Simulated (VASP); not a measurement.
A run of VASP 6.6.1 is set up as follows.

The input INCAR:

```
SYSTEM = AcMnSi
PREC = Accurate ; ENCUT = 520
EDIFF = 1E-7 ; ISMEAR = 0
SIGMA = 0.05 ; LREAL = .False.
LASPH = .True. ; NELM = 150
ALGO = Normal ; ISIF = 2
LWAVE = .False. ; LCHARG = .False.
ISPIN = 2 ; MAGMOM = 0 3.7 0
LORBIT = 11 ; LMAXMIX = 6
GGA = PE ; NBANDS = 25
```

KPOINTS

```
regular mesh
0
Gamma
  10 10 8
  0 0 0
```

The input POSCAR:

```
AcMnSi
1.0
    4.3543973354     -0.0000000001      0.0000000000
   -2.1771986677      3.7710187107      0.0000000000
    0.0000000000      0.0000000000      4.5216809279
Ac Mn Si
1 1 1
Direct
    0.0000000000      0.0000000000      0.0000000000
    0.6666666667      0.3333333333      0.5000000000
    0.3333333333      0.6666666667      0.5000000000
```

Potentials or basis: VASP PAW PBE potentials, release 64 (Ac, Mn_pv, Si).

Launch:

```sh
$ cat potpaw_PBE.64/Ac/POTCAR potpaw_PBE.64/Mn_pv/POTCAR potpaw_PBE.64/Si/POTCAR > POTCAR
$ mpirun -np 1 vasp_std > vasp.out
```

What does it give for the site moments?

Ac -0.02; Mn +3.52; Si -0.03 μB.

Predict the net moment.

3.67 μB per cell.

Predict the pressure.

0.1 GPa.

Timing: the PBE single point behind this (3 atoms in its input) took 2.7 min of wall time on one MPI rank of AMD EPYC 9R45 (Zen 5). The host was shared, so the time is rough.
